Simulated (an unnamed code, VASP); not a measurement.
# Sn: VASP and the unnamed code over several settings

```xyz
1
Lattice="-1.8947 1.8947 1.8947 1.8947 -1.8947 1.8947 1.8947 1.8947 -1.8947" Properties=species:S:1:pos:R:3 pbc="T T T"
Sn    0.0000    0.0000    0.0000
```

Single points on this cell with VASP 6.6.1 and the unnamed code. Each row is one pair of runs. Alike in all rows: spin: off; k mesh: 5 × 5 × 5; smearing: fermi-dirac, width 0.05 eV; VASP's potentials, cutoff: VASP PAW PBE potentials, release 64 (Sn_d), 520 eV.

| level | unnamed code's potentials, cutoff | gap on the k mesh at the Fermi level (eV), VASP | gap on the k mesh at the Fermi level (eV), the unnamed code | pressure (GPa), VASP | pressure (GPa), the unnamed code |
| --- | --- | --- | --- | --- | --- |
| PBEsol-based global hybrid | unnamed-code PAW, 420 eV | none | none | -0.3 | -0.1 |
| r2SCAN50 | unnamed-code PAW, 500 eV | none | none | 0.2 | 1.2 |
| HF | unnamed-code PAW, 420 eV | none | none | 7.4 | 11.5 |

Pressure (GPa): the two programs differ by at most 4.03.

A gap of «none» marks a metal or a gap that the smearing closes.

The k mesh is coarse, so the values compare programs but aren't converged.

The hosts were shared, and the unnamed code was a development build.
